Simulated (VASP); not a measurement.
# CdF2 (Immm) in VASP: single point with PBE

Aim: the single point of CdF2 with PBE.

Everything below comes from runs of VASP 6.6.1. Logs are shortened: lines on timing, memory, paths and dates and some standing lists are left out, and cuts for length are marked.

## (1) The cell of the first run

Symmetry: Immm, No. 71, orthorhombic system. The conventional cell has a = 3.449 Å, b = 4.302 Å, c = 5.261 Å, α = 90.00°, β = 90.00°, γ = 90.00°. Cd (site symmetry mmm) has 8 F at 2.17 to 2.52 Å within 2.9 Å. F (site symmetry mm2) has 4 Cd at 2.17 to 2.52 Å and 6 F at 2.63 to 2.76 Å within 2.9 Å.

## (2) Single point, PBE (engineering shear strain xy -0.2200, normal strain along z -0.0400)

Input file INCAR:

```
ALGO = Normal
EDIFF = 1E-6
ENCUT = 700
GGA = PE
GGA_COMPAT = F
ISIF = 2
ISMEAR = 0
LASPH = T
LCHARG = T
LELF = T
LREAL = F
LVHAR = T
LWAVE = F
NBANDS = 24
NELM = 120
PREC = Accurate
SIGMA = 0.05
```

Input file KPOINTS:

```
k-points
0
Gamma
  8 8 8
```

Input file POSCAR:

```
CdF2
1.0
   -0.3014297579      2.7402705265      2.6306597054
    2.7402705265     -0.3014297579      2.6306597054
    2.4388407686      2.4388407686      0.0000000000
Cd F
1 2
Direct
    0.0000000000      0.0000000000      0.0000000000
    0.2500000000      0.2500000000      0.2500000000
    0.7500000000      0.7500000000      0.7500000000
```

Potentials or basis: VASP PAW PBE potentials, release 64 (Cd_sv_GW, F).

Run with:

```
> cat potpaw_PBE.64/Cd_sv_GW/POTCAR potpaw_PBE.64/F/POTCAR > POTCAR
> mpirun -np 1 vasp_std > vasp.out
```

OUTCAR:

```text
EDIFF = 1E-6
   ENCUT = 700
   GGA = PE
   ISIF = 2
   ISMEAR = 0
   LASPH = T
   LREAL = F
   NELM = 120
   PREC = Accurate

 ion  position               nearest neighbor table
   1  0.000  0.000  0.000-   3 2.17   2 2.17   3 2.17   2 2.17
   2  0.250  0.250  0.250-   1 2.17   1 2.17
   3  0.750  0.750  0.750-   1 2.17   1 2.17

  LATTYP: Found a body centered orthorhombic cell.
 ALAT       =     3.4490416914
 B/A-ratio  =     1.2471910112
 C/A-ratio  =     1.5254438425

  Lattice vectors:

 A1 = (   0.3014297579,  -2.7402705265,  -2.6306597054)
 A2 = (  -0.3014297579,   2.7402705265,  -2.6306597054)
 A3 = (   2.7402705265,  -0.3014297579,   2.6306597054)

Analysis of symmetry for initial positions (statically):
=====================================================================
 Subroutine PRICEL returns:
 Original cell was already a primitive cell.

 Routine SETGRP: Setting up the symmetry group for a
 body centered orthorhombic supercell.

 Subroutine GETGRP returns: Found  8 space group operations
 (whereof  8 operations were pure point group operations)
 out of a pool of  8 trial point group operations.

The static configuration has the point symmetry D_2h.

Analysis of symmetry for dynamics (positions and initial velocities):
=====================================================================
 Subroutine PRICEL returns:
 Original cell was already a primitive cell.

 Routine SETGRP: Setting up the symmetry group for a
 body centered orthorhombic supercell.

 Subroutine GETGRP returns: Found  8 space group operations
 (whereof  8 operations were pure point group operations)
 out of a pool of  8 trial point group operations.

The dynamic configuration has the point symmetry D_2h.

 Subroutine INISYM returns: Found  8 space group operations
 (whereof  8 operations are pure point group operations),
 and found     1 'primitive' translations

----------------------------------------------------------------------------------------

                                     Primitive cell

  volume of cell :      39.0296

  direct lattice vectors                    reciprocal lattice vectors
    -0.301429758  2.740270526  2.630659705    -0.164381745  0.164381745  0.190066392
     2.740270526 -0.301429758  2.630659705     0.164381745 -0.164381745  0.190066392
     2.438840769  2.438840769  0.000000000     0.205015435  0.205015435 -0.190066392

  length of vectors
     3.810552840  3.810552840  3.449041691     0.300279786  0.300279786  0.346681252

  position of ions in fractional coordinates (direct lattice)
     0.000000000  0.000000000  0.000000000
     0.250000000  0.250000000  0.250000000
     0.750000000  0.750000000  0.750000000

  ion indices of the primitive-cell ions
   primitive index   ion index
                 1           1
                 2           2
                 3           3

----------------------------------------------------------------------------------------

 KPOINTS: k-points

Automatic generation of k-mesh.
 Grid dimensions read from file:
 generate k-points for:    8    8    8

 Generating k-lattice:

  Cartesian coordinates                     Fractional coordinates (reciprocal lattice)
    -0.020547718  0.020547718  0.023758299     0.125000000  0.000000000  0.000000000
     0.020547718 -0.020547718  0.023758299     0.000000000  0.125000000  0.000000000
     0.025626929  0.025626929 -0.023758299     0.000000000  0.000000000  0.125000000

  Length of vectors
     0.037534973  0.037534973  0.043335156

  Shift w.r.t. Gamma in fractional coordinates (k-lattice)
     0.000000000  0.000000000  0.000000000

 Subroutine IBZKPT returns following result:
 ===========================================

 Found     95 irreducible k-points:

 Following reciprocal coordinates:
            Coordinates               Weight
  0.000000  0.000000  0.000000      1.000000
  0.125000 -0.000000  0.000000      4.000000
  0.250000 -0.000000  0.000000      4.000000
  0.375000 -0.000000  0.000000      4.000000
  0.500000 -0.000000  0.000000      2.000000
  0.125000  0.125000  0.000000      2.000000
[... 16 lines left out ...]
  0.125000  0.000000  0.125000      4.000000
  0.250000 -0.000000  0.125000      8.000000
 [... further k-points ...]
   k-points           NKPTS =     95   k-points in BZ     NKDIM =     95   number of bands    NBANDS=     24
   number of dos      NEDOS =    301   number of ions     NIONS =      3
   total plane-waves  NPLWV =  38880
   dimension x,y,z NGX =    36 NGY =   36 NGZ =   30
   dimension x,y,z NGXF=    72 NGYF=   72 NGZF=   60
   ions per type =               1   2
   NGX,Y,Z   is equivalent  to a cutoff of  15.71, 15.71, 14.46 a.u.
   NGXF,Y,Z  is equivalent  to a cutoff of  31.41, 31.41, 28.92 a.u.
 SYSTEM =  unknown system
   PREC   = accura    normal or accurate (medium, high low for compatibility)
   ISTART =      0    job   : 0-new  1-cont  2-samecut
   ICHARG =      2    charge: 1-file 2-atom 10-const
   ISPIN  =      1    spin polarized calculation?
   LNONCOLLINEAR =      F non collinear calculations
   LSORBIT =      F    spin-orbit coupling
   LASPH  =      T    aspherical Exc in radial PAW
   ENCUT  =  700.0 eV  51.45 Ry    7.17 a.u.   8.22  8.22  7.44*2*pi/ulx,y,z
   NELM   =    120;   NELMIN=  2; NELMDL= -5     # of ELM steps
   EDIFF  = 0.1E-05   stopping-criterion for ELM
   LREAL  =      F    real-space projection
   EDIFFG = 0.1E-04   stopping-criterion for IOM
   NSW    =      0    number of steps for IOM
   IBRION =     -1    ionic relax: 0-MD 1-quasi-New 2-CG
   NFREE  =      0    steps in history (QN), initial steepest desc. (CG)
   ISIF   =      2    stress and relaxation
   ISYM   =      2    0-nonsym 1-usesym 2-fastsym
   POTIM  = 0.5000    time-step for ionic-motion
   TEBEG  =    0.0;   TEEND  =   0.0 temperature during run
   PSTRESS=    0.0 pullay stress
   NELECT =      34.0000    total number of electrons
   NUPDOWN=      -1.0000    fix difference up-down
   EMIN   =  10.00;   EMAX   =-10.00  energy-range for DOS
   EFERMI =   0.00;   METHOD = LEGACY
   ISMEAR =     0;   SIGMA  =   0.05  broadening in eV -4-tet -1-fermi 0-gaus
   EFERMI_NEDOS =   21; number of points for ismear=-14 and -15
   IALGO  =     38    algorithm
   IMIX   =      4    mixing-type and parameters
     AMIX     =   0.40;   BMIX     =  1.00
     AMIX_MAG =   1.60;   BMIX_MAG =  1.00
  volume/ion in A,a.u.               =      13.01        87.80
  Fermi-wavevector in a.u.,A,eV,Ry     =   1.563518  2.954621 33.260658  2.444589
  Thomas-Fermi vector in A             =   2.666278
   LORBIT       =      0    0 simple, 1 ext, 2 COOP (PROOUT), +10 PAW based schemes
   GGA     = PE    functional components
   LHFCALC =     F    Hartree Fock is set to
   AEXX    =    0.0000 exact exchange contribution
   IVDW    =     0    specifies the selected vdW correction
   LEPSILON=     F    determine dielectric tensor
   LRPA    =     F    only Hartree local field effects (RPA)
 non-spin polarized calculation
 Gauss-broadening in eV      SIGMA  =   0.05
  energy-cutoff  :      700.00
  volume of cell :       39.03
 maximum number of plane-waves:      1658
 NGX is ok and might be reduce to    36

 number of electron      34.0000001 magnetization

 Free energy of the ion-electron system (eV)
  ---------------------------------------------------
  ext. energy  EPLUGINS =         0.00000000
  ---------------------------------------------------
  free energy    TOTEN  =       -10.76448067 eV

  energy without entropy =      -10.76448067  energy(sigma->0) =      -10.76448067

 E-fermi :   1.4665     XC(G=0): -10.5396

 val. band max:        1.0334976756   @ k =   0.5000   0.5000   0.0000
 cond. band min:       3.9694543510   @ k =   0.0000   0.0000   0.0000
 fundamental gap:      2.9359566754
 Fermi energy:         1.4665249414

 k-point     1 :       0.0000    0.0000    0.0000
  band No.  band energies     occupation
      1     -97.7292      2.00000
      2     -58.8819      2.00000
      3     -58.8158      2.00000
      4     -58.7929      2.00000
      5     -20.2807      2.00000
      6     -19.2075      2.00000
[... 16 lines left out ...]
     23      20.6952      0.00000
     24      21.1739      0.00000

 k-point     2 :       0.1250   -0.0000    0.0000
  band No.  band energies     occupation
      1     -97.7292      2.00000
      2     -58.8820      2.00000
      3     -58.8159      2.00000
      4     -58.7930      2.00000
      5     -20.2377      2.00000
      6     -19.2476      2.00000
[... 16 lines left out ...]
     23      20.6293      0.00000
     24      20.6792      0.00000

 k-point     3 :       0.2500   -0.0000    0.0000
  band No.  band energies     occupation
      1     -97.7291      2.00000
      2     -58.8822      2.00000
      3     -58.8163      2.00000
      4     -58.7931      2.00000
      5     -20.1182      2.00000
      6     -19.3594      2.00000
[... 16 lines left out ...]
     23      19.8279      0.00000
     24      20.5263      0.00000

 k-point     4 :       0.3750   -0.0000    0.0000
  band No.  band energies     occupation
      1     -97.7291      2.00000
      2     -58.8825      2.00000
      3     -58.8167      2.00000
      4     -58.7932      2.00000
      5     -19.9491      2.00000
      6     -19.5198      2.00000
[... 16 lines left out ...]
     23      19.2016      0.00000
     24      20.5140      0.00000

 k-point     5 :       0.5000   -0.0000    0.0000
  band No.  band energies     occupation
      1     -97.7291      2.00000
      2     -58.8827      2.00000
      3     -58.8169      2.00000
      4     -58.7933      2.00000
      5     -19.8131      2.00000
      6     -19.6519      2.00000
[... 16 lines left out ...]
     23      18.9111      0.00000
     24      20.5449      0.00000

 k-point     6 :       0.1250    0.1250    0.0000
  band No.  band energies     occupation
      1     -97.7292      2.00000
      2     -58.8820      2.00000
      3     -58.8161      2.00000
      4     -58.7930      2.00000
      5     -20.2065      2.00000
      6     -19.2764      2.00000
[... 16 lines left out ...]
     23      20.5080      0.00000
     24      20.8169      0.00000
[... 379 lines left out ...]
 k-point    21 :       0.5000    0.5000    0.0000
  band No.  band energies     occupation
      1     -97.7291      2.00000
      2     -58.8831      2.00000
      3     -58.8180      2.00000
      4     -58.7936      2.00000
      5     -19.7255      2.00000
      6     -19.6701      2.00000
[... 16 lines left out ...]
     23      20.4415      0.00000
     24      21.9279      0.00000

 k-point    22 :       0.0000    0.0000    0.1250
  band No.  band energies     occupation
      1     -97.7291      2.00000
      2     -58.8819      2.00000
      3     -58.8158      2.00000
      4     -58.7939      2.00000
      5     -20.2212      2.00000
      6     -19.2554      2.00000
[... 16 lines left out ...]
     23      19.5926      0.00000
     24      20.7399      0.00000

 k-point    23 :       0.1250    0.0000    0.1250
  band No.  band energies     occupation
      1     -97.7291      2.00000
      2     -58.8819      2.00000
      3     -58.8158      2.00000
      4     -58.7939      2.00000
      5     -20.2168      2.00000
      6     -19.2587      2.00000
[... 16 lines left out ...]
     23      20.1560      0.00000
     24      21.1635      0.00000

 k-point    24 :       0.2500   -0.0000    0.1250
  band No.  band energies     occupation
      1     -97.7291      2.00000
      2     -58.8821      2.00000
      3     -58.8161      2.00000
      4     -58.7940      2.00000
      5     -20.1353      2.00000
      6     -19.3324      2.00000
[... 16 lines left out ...]
     23      21.0040      0.00000
     24      21.1149      0.00000

 [... further k-points ...]

------------------------ aborting loop because EDIFF is reached ----------------------------------------

  FORCE on cell =-STRESS in cart. coord.  units (eV):
  Direction    XX          YY          ZZ          XY          YZ          ZX
  --------------------------------------------------------------------------------------
  -------------------------------------------------------------------------------------
  Total        2.2246231      2.2246231      3.2570748      2.0549222     -0.0000000     -0.0000000
  in kB       91.3213868     91.3213868    133.7038101     84.3551179     -0.0000000     -0.0000000
  external PRESSURE =     105.4488612 kB  Pullay stress =       0.0000000 kB

 VOLUME and BASIS-vectors are now :
 -----------------------------------------------------------------------------
  energy-cutoff  :      700.00
  volume of cell :       39.03
      direct lattice vectors                 reciprocal lattice vectors
    -0.301429758  2.740270526  2.630659705    -0.164381745  0.164381745  0.190066392
     2.740270526 -0.301429758  2.630659705     0.164381745 -0.164381745  0.190066392
     2.438840769  2.438840769  0.000000000     0.205015435  0.205015435 -0.190066392

 POSITION                                       TOTAL-FORCE (eV/Angst)
 -----------------------------------------------------------------------------------
      0.00000      0.00000      0.00000         0.000000     -0.000000     -0.000000
      1.21942      1.21942      1.31533        -0.000000     -0.000000      0.753006
      3.65826      3.65826      3.94599         0.000000      0.000000     -0.753006
 -----------------------------------------------------------------------------------
    total drift:                               -0.000000      0.000000      0.000000

  FREE ENERGIE OF THE ION-ELECTRON SYSTEM (eV)
  ---------------------------------------------------
  free  energy   TOTEN  =       -10.7644806730 eV

  energy  without entropy=      -10.7644806730  energy(sigma->0) =      -10.76448067
```

Run time: 2.9 min. Hardware: 1 thread of AMD EPYC 7R13 (Zen 3), shared host; peak memory 0.27 GiB.

Results:

* Free energy: -10.7645 eV
* Pressure: 10.5 GPa
* Largest force: 0.753 eV/Å
* Band gap on the k mesh: 2.94 eV (least direct gap 3.15 eV)

Forces on the atoms (eV/Å):
```
Cd   0.000  0.000  0.000
F    0.000  0.000  0.753
F    0.000  0.000 -0.753
```

Caveat: the cell differs from its parent crystal (engineering shear strain xy -0.2200, normal strain along z -0.0400); the cell stands under pressure.
